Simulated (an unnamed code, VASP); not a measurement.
# One calculation of Si, two programs

The input INCAR:

```
SYSTEM = Si
PREC = Accurate ; ENCUT = 520
EDIFF = 1E-7 ; ISMEAR = 0
SIGMA = 0.05 ; LREAL = .False.
LASPH = .True. ; NELM = 60
ALGO = Normal ; ISIF = 2
LWAVE = .False. ; LCHARG = .False.
GGA = CA ; NBANDS = 16
```

Contents of KPOINTS:

```
Automatic mesh
0
Gamma
  10 10 6
  0 0 0
```

File POSCAR:

```
Si
1.0
    0.0000000000     -2.7007989451     -2.7007989451
    0.0000000000      2.7007989451     -2.7007989451
    5.5274551210      0.0000000000      0.0000000000
Si
4
Direct
    0.5000000000      0.5000000000     -0.0244372133
    0.0000000000      0.0000000000      0.5244372133
    0.0000000000      0.5000000000      0.2500000000
    0.5000000000      0.0000000000      0.7500000000
```

Input for the unnamed code:

```yaml
crystal:
  lattice:
    - [0.0, -2.7007989451, -2.7007989451]
    - [0.0, 2.7007989451, -2.7007989451]
    - [5.527455121, 0.0, 0.0]
  atoms:
    - { symbol: Si, position: [0.5, 0.5, -0.0244372133] }
    - { symbol: Si, position: [0.0, 0.0, 0.5244372133] }
    - { symbol: Si, position: [0.0, 0.5, 0.25] }
    - { symbol: Si, position: [0.5, 0.0, 0.75] }
basis:
  ecutwfc: 420
kpoints:
  mp_grid: { grid: [10, 10, 6] }
hamiltonian:
  xc: lda
  pseudopotentials: { kind: paw, paw: { folder: soft_1 } }
scf:
  occupations: { method: gaussian, width: 0.05 }
output:
  forces: true
  stress: true
  eigenvalues: true
```

Change from the starting cell: mode 6 frozen in at -0.132 Å, normal strain along x +0.0233.

Alike in both runs: task single point; functional LDA; k mesh 10 × 10 × 6; occupations gaussian, width 0.05 eV; no spin polarisation.

|  | VASP | unnamed code |
| --- | --- | --- |
| version | VASP 6.6.1 | unnamed code |
| potentials or method | VASP PAW LDA potentials, release 64 (Si), cutoff 520 eV | scalar-relativistic, plane waves, PAW |
| valence electrons in the cell | 16 | 16 |

|  | VASP | unnamed code | unnamed code less VASP |
| --- | --- | --- | --- |
| gap on the k mesh at the Fermi level (eV) | none | none | - |
| pressure (GPa) | -1.2 | -1.3 | -0.05 |
| traceless stress, the component that is largest in VASP (GPa) | -2.52 | -2.52 | -0.001 |
| rms of the force components (eV/Å) | 0.897 | 0.897 | -0.0003 |

LDA's correlation is that of Perdew and Zunger in VASP and of Perdew and Wang (1992) in the unnamed code. Atom by atom the forces differ by 0.000 eV/Å (rms over components). A gap of «none» marks a metal or a gap that the smearing closes.

Cost of the runs:

|  | unnamed code | VASP |
| --- | --- | --- |
| wall time | 17 s | not given |
| run on | 1 thread | 1 core |
| processor | Arm Neoverse N1 | Intel Xeon Platinum 8488C (Sapphire Rapids) |
| launch command | `dft run input.yaml --threads 1 --pin off --max-ram 2048MiB --backend cpu --events-out ev --progress --plain --runs-dir out` | `mpirun -np 1 vasp_std > vasp.out` |

Each time is that of a single run on a shared host, so it is rough. A run may also have computed things that aren't shown. The unnamed code was a development build.
